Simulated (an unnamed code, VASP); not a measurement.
# Two plane-wave programs on Te2Mo

The input INCAR:

```
PREC = Accurate ; ENCUT = 500
EDIFF = 1E-6 ; ISMEAR = 0
SIGMA = 0.05 ; LREAL = False
LASPH = True ; NELM = 200
ALGO = Normal ; ISIF = 2
LWAVE = False ; LCHARG = False
ISPIN = 2 ; MAGMOM = 0 0 0 0 0 0
LORBIT = 11 ; LMAXMIX = 4
LDAU = True ; LDAUTYPE = 2
LDAUL = -1 2 ; LDAUU = 0 3
LDAUJ = 0 0 ; LDAUPRINT = 1
GGA = PE ; NBANDS = 39
GGA_COMPAT = False
```

KPOINTS

```
regular mesh
0
Gamma
  6 6 2
```

The input POSCAR:

```
Te2Mo
1.0
    3.5181997400      0.0000000000      0.0000000000
   -1.7590998700      3.0468503500      0.0000000000
    0.0000000000      0.0000000000     13.9735999500
Te Mo
4 2
Direct
    0.3333333333      0.6666666667      0.6210000000
    0.6666666667      0.3333333333      0.1210000000
    0.3333333333      0.6666666667      0.8790000000
    0.6666666667      0.3333333333      0.3790000000
    0.3333333333      0.6666666667      0.2500000000
    0.6666666667      0.3333333333      0.7500000000
```

Input for the unnamed code:

```yaml
crystal:
  lattice:
    - [3.51819974, 0.0, 0.0]
    - [-1.75909987, 3.04685035, 0.0]
    - [0.0, 0.0, 13.97359995]
  atoms:
    - { symbol: Te, position: [0.3333333333, 0.6666666667, 0.621] }
    - { symbol: Te, position: [0.6666666667, 0.3333333333, 0.121] }
    - { symbol: Te, position: [0.3333333333, 0.6666666667, 0.879] }
    - { symbol: Te, position: [0.6666666667, 0.3333333333, 0.379] }
    - { symbol: Mo, position: [0.3333333333, 0.6666666667, 0.25], spin: 2.0 }
    - { symbol: Mo, position: [0.6666666667, 0.3333333333, 0.75], spin: -2.0 }
basis:
  ecutwfc: 420
  ecutrho_ratio: 4
kpoints:
  mp_grid: { grid: [6, 6, 2] }
hamiltonian:
  xc: pbe
  hubbard:
    sites:
      - { site: 4, l: d, u_eff: 3.0, starting_ns: [{ spin: up, occupation_matrix: s4up }, { spin: down, occupation_matrix: s4down }] }
      - { site: 5, l: d, u_eff: 3.0, starting_ns: [{ spin: up, occupation_matrix: s5up }, { spin: down, occupation_matrix: s5down }] }
    occupation_matrices:
      s4up:
        matrix:
          - [0.97, 0.0, 0.0, 0.0, 0.0]
          - [0.0, 0.02, 0.0, 0.0, 0.0]
          - [0.0, 0.0, 0.02, 0.0, 0.0]
          - [0.0, 0.0, 0.0, 0.97, 0.0]
          - [0.0, 0.0, 0.0, 0.0, 0.02]
      s4down:
        matrix:
          - [0.02, 0.0, 0.0, 0.0, 0.0]
          - [0.0, 0.02, 0.0, 0.0, 0.0]
          - [0.0, 0.0, 0.02, 0.0, 0.0]
          - [0.0, 0.0, 0.0, 0.02, 0.0]
          - [0.0, 0.0, 0.0, 0.0, 0.02]
      s5up:
        matrix:
          - [0.02, 0.0, 0.0, 0.0, 0.0]
          - [0.0, 0.02, 0.0, 0.0, 0.0]
          - [0.0, 0.0, 0.02, 0.0, 0.0]
          - [0.0, 0.0, 0.0, 0.02, 0.0]
          - [0.0, 0.0, 0.0, 0.0, 0.02]
      s5down:
        matrix:
          - [0.97, 0.0, 0.0, 0.0, 0.0]
          - [0.0, 0.97, 0.0, 0.0, 0.0]
          - [0.0, 0.0, 0.02, 0.0, 0.0]
          - [0.0, 0.0, 0.0, 0.02, 0.0]
          - [0.0, 0.0, 0.0, 0.0, 0.02]
    ns_hold: { iters: 12 }
scf:
  occupations: { method: gaussian, width: 0.05 }
  lower_state_search: "off"
  max_iter: 150
output:
  forces: true
  stress: true
  eigenvalues: true
  populations: true
  hubbard: { sites: [{ site: 4, l: d }, { site: 5, l: d }] }
  write_density: true
  write_potential: true
  elf: true
  volumetric_format: npy
magnetization:
  spin_polarized: true
```

Alike in both runs: task single point; functional PBE; k mesh 6 × 6 × 2; occupations gaussian, width 0.05 eV; collinear spin; Hubbard terms Mo d U = 3.0 eV.

|  | VASP | unnamed code |
| --- | --- | --- |
| version | VASP 6.6.1 | unnamed code |
| potentials or method | VASP PAW PBE potentials, release 64 (Te, Mo_sv) | scalar-relativistic, plane waves, PAW |
| plane-wave cutoff (eV) | 500 | 420 |
| valence electrons in the cell | 52 | 92 |

|  | VASP | unnamed code | unnamed code less VASP |
| --- | --- | --- | --- |
| gap on the k mesh at the Fermi level (eV) | 0.81 | 0.87 | +0.063 |
| least direct gap on the mesh (eV) | 1.04 | 1.00 | -0.043 |
| pressure (GPa) | 3.9 | 2.6 | -1.39 |
| traceless stress, the component that is largest in VASP (GPa) | 0.73 | 0.35 | -0.377 |
| rms of the force components (eV/Å) | 0.163 | 0.060 | -0.1034 |

The programs project onto different local orbitals, so the same U acts differently, and such runs can settle in different states. Atom by atom the forces differ by 0.103 eV/Å (rms over components). VASP's potentials hold 52 valence electrons a cell and the unnamed code's 92, so a difference there can come from the potentials and not from the codes. The unnamed code's warnings: seeded moment not kept, specified occupation not kept, symmetry narrowed by occupation matrices.

Neither program's run includes spin-orbit coupling.

How long it took:

|  | unnamed code | VASP |
| --- | --- | --- |
| wall time | 76 s | not given |
| run on | 4 threads | 1 core |
| processor | Intel Xeon Platinum 8488C (Sapphire Rapids) | virtual AMD Turin |
| launch command | `dft run input.yaml --threads 4 --pin off --max-ram 6144MiB --backend cpu --events-out ev --progress --plain --runs-dir out` | `mpirun -np 1 vasp_std > vasp.out` |

Each time is that of a single run on a shared host, so it is rough. A run may also have computed things that aren't shown. The unnamed code was a development build. These times show the scale of the cost.
